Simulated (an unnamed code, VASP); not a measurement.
# One calculation of Sb4O, two programs

The input INCAR:

```
SYSTEM = Sb4O
ALGO     = Fast           ! electronic algorithm
EDIFF    = 1E-7           ! SCF threshold, eV
ENCUT    = 520            ! plane-wave cutoff, eV
GGA      = PE             ! functional
ISIF     = 2              ! what is computed and relaxed
ISMEAR   = 0              ! smearing method
LASPH    = .True.         ! aspherical terms in the spheres
LCHARG   = .False.        ! write CHGCAR
LREAL    = .False.        ! projectors in reciprocal space
LWAVE    = .False.        ! write WAVECAR
NBANDS   = 21             ! bands
NELM     = 60             ! most SCF steps
PREC     = Accurate       ! precision mode
SIGMA    = 0.1            ! smearing width, eV
```

KPOINTS

```
k-points
0
Gamma
  4 4 4
  0 0 0
```

POSCAR

```
Sb4O
1.0
   -3.2123595800      3.2123595800      3.1445047200
    3.2123595800     -3.2123595800      3.1445047200
    3.2123595800      3.2123595800     -3.1445047200
Sb O
4 1
Direct
    0.0441419000      0.5441419000      0.5000000000
    0.5441419000      0.0441419000      0.5000000000
    0.3334524800      0.3334524800      0.0000000000
    0.9096640800      0.9096640800      0.0000000000
    0.1101138900      0.1101138900      0.0000000000
```

Input for the unnamed code:

```yaml
crystal:
  lattice:
    - [-3.21235958, 3.21235958, 3.14450472]
    - [3.21235958, -3.21235958, 3.14450472]
    - [3.21235958, 3.21235958, -3.14450472]
  atoms:
    - { symbol: Sb, position: [0.0441419, 0.5441419, 0.5] }
    - { symbol: Sb, position: [0.5441419, 0.0441419, 0.5] }
    - { symbol: Sb, position: [0.33345248, 0.33345248, 0.0] }
    - { symbol: Sb, position: [0.90966408, 0.90966408, 0.0] }
    - { symbol: O, position: [0.11011389, 0.11011389, 0.0] }
basis:
  ecutwfc: 420
kpoints:
  mp_grid: { grid: [4, 4, 4] }
hamiltonian:
  xc: pbe
scf:
  occupations: { method: gaussian, width: 0.1 }
  lower_state_search: "off"
output:
  forces: true
  stress: true
  eigenvalues: true
```

Alike in both runs: task single point; functional PBE; k mesh 4 × 4 × 4; occupations gaussian, width 0.1 eV; no spin polarisation.

```csv
,VASP,unnamed code
version,VASP 6.6.1,unnamed code
potentials or method,"VASP PAW PBE potentials, release 64 (Sb, O)","scalar-relativistic, plane waves, PAW"
plane-wave cutoff (eV),520,420
valence electrons in the cell,26,66
```

```csv
,VASP,unnamed code,unnamed code less VASP
gap on the k mesh at the Fermi level (eV),none,none,-
rms of the force components (eV/Å),31.568,35.178,+3.6104
```

Atom by atom the forces differ by 4.342 eV/Å (rms over components). A gap of «none» marks a metal or a gap that the smearing closes. With one functional, cell and mesh, what is left measures potentials, basis and numerics. VASP's potentials hold 26 valence electrons a cell and the unnamed code's 66, so a difference there can come from the potentials and not from the codes.

Neither program's run includes spin-orbit coupling.

How long it took:

- unnamed code: 5.2 s of wall time on 1 thread of an Intel Xeon at 2.8 GHz (Skylake/Cascade Lake), started by `dft run input.yaml --threads 1 --pin off --max-ram 2560MiB --backend cpu --events-out ev --progress --plain --runs-dir out`.

Each time is that of a single run on a host shared with other jobs, which can slow it. A time includes anything else that the run computed. The unnamed code was a development build.
